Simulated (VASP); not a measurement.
# Ti (P6_3/mmc) in VASP: single point with PBEsol

Aim: the single point of Ti with PBEsol.

Program: VASP 6.6.1. These are calculated values, not measurements. Logs are shortened: lines on timing, memory, paths and dates and some standing lists are left out, and cuts for length are marked.

## Step 1: The cell of the first run

The structure is hexagonal, space group P6_3/mmc (No. 194). The conventional cell has a = 2.950 Å, b = 2.950 Å, c = 4.680 Å, α = 90.00°, β = 90.00°, γ = 120.00°. Ti (site symmetry -6m2) has 12 Ti at 2.89 to 2.95 Å within 3.8 Å.

## Step 2: Single point, PBEsol

INCAR

```
SYSTEM = Ti
PREC     = Accurate       ! precision mode
ENCUT    = 500            ! plane-wave cutoff, eV
EDIFF    = 1E-6           ! SCF threshold, eV
ISMEAR   = 0              ! smearing method
SIGMA    = 0.1            ! smearing width, eV
LREAL    = .False.        ! projectors in reciprocal space
LASPH    = .True.         ! aspherical terms in the spheres
NELM     = 120            ! most SCF steps
ALGO     = Normal         ! electronic algorithm
ISIF     = 2              ! what is computed and relaxed
LWAVE    = .False.        ! write WAVECAR
LCHARG   = .False.        ! write CHGCAR
GGA      = PS             ! functional
NBANDS   = 19             ! bands
GGA_COMPAT= .False.
```

KPOINTS

```
Automatic mesh
0
Gamma
  18 18 10
  0 0 0
```

POSCAR

```
Ti
1.0
    2.9500000000      0.0000000000      0.0000000000
   -1.4750000000      2.5547749412      0.0000000000
    0.0000000000      0.0000000000      4.6800000000
Ti
2
Direct
    0.3333333333      0.6666666667      0.2500000000
    0.6666666667      0.3333333333      0.7500000000
```

Potentials or basis: VASP PAW PBE potentials, release 64 (Ti_sv).

The run is started by

```console
cat potpaw_PBE.64/Ti_sv/POTCAR > POTCAR
mpirun -np 1 vasp_std > vasp.out
```

OUTCAR:

```text
SYSTEM = Ti
   PREC = Accurate
   ENCUT = 500
   EDIFF = 1E-6
   ISMEAR = 0
   LREAL = .False.
   LASPH = .True.
   NELM = 120
   ISIF = 2
   GGA = PS

 ion  position               nearest neighbor table
   1  0.333  0.667  0.250-   2 2.89   2 2.89   2 2.89   2 2.89   2 2.89   2 2.89
   2  0.667  0.333  0.750-   1 2.89   1 2.89   1 2.89   1 2.89   1 2.89   1 2.89

  LATTYP: Found a hexagonal cell.
 ALAT       =     2.9500000000
 C/A-ratio  =     1.5864406780

  Lattice vectors:

 A1 = (   2.9500000000,   0.0000000000,   0.0000000000)
 A2 = (  -1.4750000000,   2.5547749412,   0.0000000000)
 A3 = (   0.0000000000,   0.0000000000,   4.6800000000)

Analysis of symmetry for initial positions (statically):
=====================================================================
 Subroutine PRICEL returns:
 Original cell was already a primitive cell.

 Routine SETGRP: Setting up the symmetry group for a
 hexagonal supercell.

 Subroutine GETGRP returns: Found 24 space group operations
 (whereof 12 operations were pure point group operations)
 out of a pool of 24 trial point group operations.

The static configuration has the point symmetry D_3d.
 The point group associated with its full space group is D_6h.

Analysis of symmetry for dynamics (positions and initial velocities):
=====================================================================
 Subroutine PRICEL returns:
 Original cell was already a primitive cell.

 Routine SETGRP: Setting up the symmetry group for a
 hexagonal supercell.

 Subroutine GETGRP returns: Found 24 space group operations
 (whereof 12 operations were pure point group operations)
 out of a pool of 24 trial point group operations.

The dynamic configuration has the point symmetry D_3d.
 The point group associated with its full space group is D_6h.

 Subroutine INISYM returns: Found 24 space group operations
 (whereof 12 operations are pure point group operations),
 and found     1 'primitive' translations

----------------------------------------------------------------------------------------

                                     Primitive cell

  volume of cell :      35.2712

  direct lattice vectors                    reciprocal lattice vectors
     2.950000000  0.000000000  0.000000000     0.338983051  0.195711956  0.000000000
    -1.475000000  2.554774941  0.000000000     0.000000000  0.391423911  0.000000000
     0.000000000  0.000000000  4.680000000     0.000000000  0.000000000  0.213675214

  length of vectors
     2.950000000  2.950000000  4.680000000     0.391423911  0.391423911  0.213675214

  position of ions in fractional coordinates (direct lattice)
     0.333333333  0.666666667  0.250000000
     0.666666667  0.333333333  0.750000000

  ion indices of the primitive-cell ions
   primitive index   ion index
                 1           1
                 2           2

----------------------------------------------------------------------------------------

 KPOINTS: Automatic mesh

Automatic generation of k-mesh.
 Grid dimensions read from file:
 generate k-points for:   18   18   10

 Generating k-lattice:

  Cartesian coordinates                     Fractional coordinates (reciprocal lattice)
     0.018832392  0.010872886  0.000000000     0.055555556 -0.000000000  0.000000000
     0.000000000  0.021745773  0.000000000     0.000000000  0.055555556  0.000000000
     0.000000000  0.000000000  0.021367521     0.000000000  0.000000000  0.100000000

  Length of vectors
     0.021745773  0.021745773  0.021367521

  Shift w.r.t. Gamma in fractional coordinates (k-lattice)
     0.000000000  0.000000000  0.000000000

 Subroutine IBZKPT returns following result:
 ===========================================

 Found    222 irreducible k-points:

 Following reciprocal coordinates:
            Coordinates               Weight
  0.000000  0.000000  0.000000      1.000000
  0.055556  0.000000  0.000000      6.000000
  0.111111  0.000000  0.000000      6.000000
  0.166667  0.000000  0.000000      6.000000
  0.222222  0.000000  0.000000      6.000000
  0.277778  0.000000  0.000000      6.000000
[... 16 lines left out ...]
  0.333333  0.111111  0.000000     12.000000
  0.388889  0.111111  0.000000     12.000000
 [... further k-points ...]
   k-points           NKPTS =    222   k-points in BZ     NKDIM =    222   number of bands    NBANDS=     19
   number of dos      NEDOS =    301   number of ions     NIONS =      2
   total plane-waves  NPLWV =  20736
   dimension x,y,z NGX =    24 NGY =   24 NGZ =   36
   dimension x,y,z NGXF=    48 NGYF=   48 NGZF=   72
   ions per type =               2
   NGX,Y,Z   is equivalent  to a cutoff of  13.53, 13.53, 12.79 a.u.
   NGXF,Y,Z  is equivalent  to a cutoff of  27.05, 27.05, 25.58 a.u.
 SYSTEM =  Ti
   PREC   = accura    normal or accurate (medium, high low for compatibility)
   ISTART =      0    job   : 0-new  1-cont  2-samecut
   ICHARG =      2    charge: 1-file 2-atom 10-const
   ISPIN  =      1    spin polarized calculation?
   LNONCOLLINEAR =      F non collinear calculations
   LSORBIT =      F    spin-orbit coupling
   LASPH  =      T    aspherical Exc in radial PAW
   ENCUT  =  500.0 eV  36.75 Ry    6.06 a.u.   5.38  5.38  8.53*2*pi/ulx,y,z
   NELM   =    120;   NELMIN=  2; NELMDL= -5     # of ELM steps
   EDIFF  = 0.1E-05   stopping-criterion for ELM
   LREAL  =      F    real-space projection
   EDIFFG = 0.1E-04   stopping-criterion for IOM
   NSW    =      0    number of steps for IOM
   IBRION =     -1    ionic relax: 0-MD 1-quasi-New 2-CG
   NFREE  =      0    steps in history (QN), initial steepest desc. (CG)
   ISIF   =      2    stress and relaxation
   ISYM   =      2    0-nonsym 1-usesym 2-fastsym
   POTIM  = 0.5000    time-step for ionic-motion
   TEBEG  =    0.0;   TEEND  =   0.0 temperature during run
   PSTRESS=    0.0 pullay stress
   NELECT =      24.0000    total number of electrons
   NUPDOWN=      -1.0000    fix difference up-down
   EMIN   =  10.00;   EMAX   =-10.00  energy-range for DOS
   EFERMI =   0.00;   METHOD = LEGACY
   ISMEAR =     0;   SIGMA  =   0.10  broadening in eV -4-tet -1-fermi 0-gaus
   EFERMI_NEDOS =   21; number of points for ismear=-14 and -15
   IALGO  =     38    algorithm
   IMIX   =      4    mixing-type and parameters
     AMIX     =   0.40;   BMIX     =  1.00
     AMIX_MAG =   1.60;   BMIX_MAG =  1.00
  volume/ion in A,a.u.               =      17.64       119.01
  Fermi-wavevector in a.u.,A,eV,Ry     =   1.439920  2.721055 28.209912  2.073370
  Thomas-Fermi vector in A             =   2.558722
   LORBIT       =      0    0 simple, 1 ext, 2 COOP (PROOUT), +10 PAW based schemes
   GGA     = PS    functional components
   LHFCALC =     F    Hartree Fock is set to
   AEXX    =    0.0000 exact exchange contribution
   IVDW    =     0    specifies the selected vdW correction
   LEPSILON=     F    determine dielectric tensor
   LRPA    =     F    only Hartree local field effects (RPA)
 non-spin polarized calculation
 Gauss-broadening in eV      SIGMA  =   0.10
  energy-cutoff  :      500.00
  volume of cell :       35.27
 maximum number of plane-waves:       929
 NGX is ok and might be reduce to    24

 number of electron      24.0000002 magnetization

 Free energy of the ion-electron system (eV)
  ---------------------------------------------------
  ext. energy  EPLUGINS =         0.00000000
  ---------------------------------------------------
  free energy    TOTEN  =       -16.64737037 eV

  energy without entropy =      -16.63762866  energy(sigma->0) =      -16.64249951

 E-fermi :   8.0567     XC(G=0): -11.5623

 val. band max:        8.0552306789   @ k =   0.1667   0.0000   0.1000
 cond. band min:       8.0725801894   @ k =   0.0556   0.0000   0.5000
 fundamental gap:      0.0173495105
 Fermi energy:         8.0567135001

 k-point     1 :       0.0000    0.0000    0.0000
  band No.  band energies     occupation
      1     -48.6051      2.00000
      2     -48.4747      2.00000
      3     -25.2808      2.00000
      4     -24.6566      2.00000
      5     -24.6566      2.00000
      6     -24.5989      2.00000
[... 11 lines left out ...]
     18       9.6456      0.00000
     19      11.1476      0.00000

 k-point     2 :       0.0556    0.0000    0.0000
  band No.  band energies     occupation
      1     -48.6021      2.00000
      2     -48.4735      2.00000
      3     -25.2742      2.00000
      4     -24.6701      2.00000
      5     -24.6612      2.00000
      6     -24.6017      2.00000
[... 11 lines left out ...]
     18       9.5972      0.00000
     19      11.1737      0.00000

 k-point     3 :       0.1111    0.0000    0.0000
  band No.  band energies     occupation
      1     -48.5936      2.00000
      2     -48.4702      2.00000
      3     -25.2549      2.00000
      4     -24.7092      2.00000
      5     -24.6740      2.00000
      6     -24.6143      2.00000
[... 11 lines left out ...]
     18       9.5132      0.00000
     19      11.2392      0.00000

 k-point     4 :       0.1667    0.0000    0.0000
  band No.  band energies     occupation
      1     -48.5803      2.00000
      2     -48.4653      2.00000
      3     -25.2242      2.00000
      4     -24.7695      2.00000
      5     -24.6932      2.00000
      6     -24.6751      2.00000
[... 11 lines left out ...]
     18       9.7639      0.00000
     19      11.3192      0.00000

 k-point     5 :       0.2222    0.0000    0.0000
  band No.  band energies     occupation
      1     -48.5634      2.00000
      2     -48.4597      2.00000
      3     -25.1840      2.00000
      4     -24.8439      2.00000
      5     -24.7479      2.00000
      6     -24.7161      2.00000
[... 11 lines left out ...]
     18      10.0881      0.00000
     19      11.3948      0.00000

 k-point     6 :       0.2778    0.0000    0.0000
  band No.  band energies     occupation
      1     -48.5447      2.00000
      2     -48.4546      2.00000
      3     -25.1371      2.00000
      4     -24.9237      2.00000
      5     -24.8234      2.00000
      6     -24.7398      2.00000
[... 11 lines left out ...]
     18      10.4581      0.00000
     19      11.4567      0.00000

 k-point     7 :       0.3333    0.0000    0.0000
  band No.  band energies     occupation
      1     -48.5259      2.00000
      2     -48.4509      2.00000
      3     -25.0871      2.00000
      4     -24.9989      2.00000
      5     -24.8928      2.00000
      6     -24.7617      2.00000
[... 11 lines left out ...]
     18      10.8388      0.00000
     19      11.5022      0.00000

 k-point     8 :       0.3889   -0.0000    0.0000
  band No.  band energies     occupation
      1     -48.5092      2.00000
      2     -48.4493      2.00000
      3     -25.0603      2.00000
      4     -25.0392      2.00000
      5     -24.9483      2.00000
      6     -24.7792      2.00000
[... 256 lines left out ...]
 k-point    20 :       0.1667    0.1111    0.0000
  band No.  band energies     occupation
      1     -48.5567      2.00000
      2     -48.4578      2.00000
      3     -25.1674      2.00000
      4     -24.8483      2.00000
      5     -24.8077      2.00000
      6     -24.7010      2.00000
[... 11 lines left out ...]
     18      10.3637      0.00000
     19      11.3671      0.00000

 k-point    21 :       0.2222    0.1111    0.0000
  band No.  band energies     occupation
      1     -48.5388      2.00000
      2     -48.4533      2.00000
      3     -25.1217      2.00000
      4     -24.9205      2.00000
      5     -24.8620      2.00000
      6     -24.7370      2.00000
[... 11 lines left out ...]
     18      10.7907      0.00000
     19      11.4058      0.00000

 k-point    22 :       0.2778    0.1111    0.0000
  band No.  band energies     occupation
      1     -48.5207      2.00000
      2     -48.4502      2.00000
      3     -25.0728      2.00000
      4     -24.9907      2.00000
      5     -24.9097      2.00000
      6     -24.7713      2.00000
[... 11 lines left out ...]
     18      11.2508      0.00000
     19      11.4354      0.00000

 k-point    23 :       0.3333    0.1111    0.0000
  band No.  band energies     occupation
      1     -48.5045      2.00000
      2     -48.4491      2.00000
      3     -25.0481      2.00000
      4     -25.0253      2.00000
      5     -24.9480      2.00000
      6     -24.7992      2.00000
[... 11 lines left out ...]
     18      11.4552      0.00000
     19      11.7262      0.00000

 k-point    24 :       0.3889    0.1111    0.0000
  band No.  band energies     occupation
      1     -48.4925      2.00000
      2     -48.4498      2.00000
      3     -25.0854      2.00000
      4     -24.9869      2.00000
      5     -24.9729      2.00000
      6     -24.8171      2.00000
[... 11 lines left out ...]
     18      11.4661      0.00000
     19      12.2066      0.00000

 [... further k-points ...]

------------------------ aborting loop because EDIFF is reached ----------------------------------------

  FORCE on cell =-STRESS in cart. coord.  units (eV):
  Direction    XX          YY          ZZ          XY          YZ          ZX
  --------------------------------------------------------------------------------------
  -------------------------------------------------------------------------------------
  Total       -1.2878840     -1.2878840     -1.3905811      0.0000000      0.0000000      0.0000000
  in kB      -58.5014767    -58.5014767    -63.1664386      0.0000000      0.0000000      0.0000000
  external PRESSURE =     -60.0564640 kB  Pullay stress =       0.0000000 kB

 VOLUME and BASIS-vectors are now :
 -----------------------------------------------------------------------------
  energy-cutoff  :      500.00
  volume of cell :       35.27
      direct lattice vectors                 reciprocal lattice vectors
     2.950000000  0.000000000  0.000000000     0.338983051  0.195711956  0.000000000
    -1.475000000  2.554774941  0.000000000     0.000000000  0.391423911  0.000000000
     0.000000000  0.000000000  4.680000000     0.000000000  0.000000000  0.213675214

 POSITION                                       TOTAL-FORCE (eV/Angst)
 -----------------------------------------------------------------------------------
     -0.00000      1.70318      1.17000         0.000000     -0.000000      0.000000
      1.47500      0.85159      3.51000        -0.000000      0.000000      0.000000
 -----------------------------------------------------------------------------------
    total drift:                               -0.000000      0.000000     -0.000000

  FREE ENERGIE OF THE ION-ELECTRON SYSTEM (eV)
  ---------------------------------------------------
  free  energy   TOTEN  =       -16.6473703654 eV

  energy  without entropy=      -16.6376286608  energy(sigma->0) =      -16.64249951
```

It took 75 s on 1 thread of Intel Xeon (Emerald Rapids), shared host; peak memory 0.24 GiB.

What came out:

```yaml
Free_energy: -16.6474 eV
Pressure: -6.0 GPa
Band_gap_on_the_k_mesh: zero (bands 12 and 13 overlap by 1.09 eV)
```

Levels at points of the mesh, in eV from the Fermi level:
```csv
k point,band 8,band 9,band 10,band 11,band 12,band 13,band 14,band 15,band 16,band 17
"(0.00, 0.00, 0.00)",-32.62,-6.18,-2.67,0.72,0.76,0.76,0.86,1.24,1.24,1.59
"(0.50, 0.00, 0.00)",-32.69,-2.34,-2.13,-1.82,-0.64,0.47,0.59,1.14,3.29,3.50
"(0.00, 0.00, 0.50)",-32.67,-4.35,-4.35,0.07,0.07,0.67,0.67,0.67,0.67,2.74
"(0.50, 0.00, 0.50)",-32.77,-2.52,-2.52,-0.81,-0.81,1.29,1.29,1.69,1.69,3.42
```

Caveat: the cell stands under tension; the PAW data sets were made with another functional, which shifts forces and pressure a little.
